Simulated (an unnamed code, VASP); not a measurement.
**Gd in VASP and in the unnamed code**

```
CELL_PARAMETERS angstrom
0.00000 2.54366 2.54366
2.54366 0.00000 2.54366
2.54366 2.54366 0.00000
ATOMIC_POSITIONS crystal
Gd 0.00000 0.00000 0.00000
```

Alike in both runs: task relaxation of cell and atoms; functional PBE; k mesh 14 × 14 × 14; occupations fermi-dirac, width 0.05 eV; collinear spin.

|  | VASP | unnamed code |
| --- | --- | --- |
| version | VASP 6.6.1 | unnamed code |
| potentials or method | VASP PAW PBE potentials, release 64 (Gd) | PAW with the unnamed code's default frozen-core files, scalar-relativistic |
| plane-wave cutoff (eV) | 600 | 420 |
| valence electrons in the cell | 18 | 18 |

```tsv
	VASP	unnamed code	unnamed code less VASP
net moment per atom (μB)	7.44	7.43	-0.003
size of the moment on the site where the two differ most (μB)	6.92	7.23	+0.307
relaxed volume (Å³/atom)	32.91	32.92	+0.002
relaxed length of the cell vector where the two differ most in proportion (Å)	3.597	3.597	+0.0001
```

Site moments also hang on the region over which each program counts them.

Spin-orbit coupling is off throughout.

Cost of the runs:

- unnamed code: 8.6 s of wall time on 2 threads of an Arm Neoverse V1, started by `dft run input.yaml --threads 2 --pin off --max-ram 7168MiB --backend cpu --events-out ev --progress --plain --runs-dir out`.

Each run was timed once on a host shared with other jobs, which can slow it. The unnamed code's time covers its whole relaxation, of 2 steps. The unnamed code was a development build. These times show the scale of the cost.
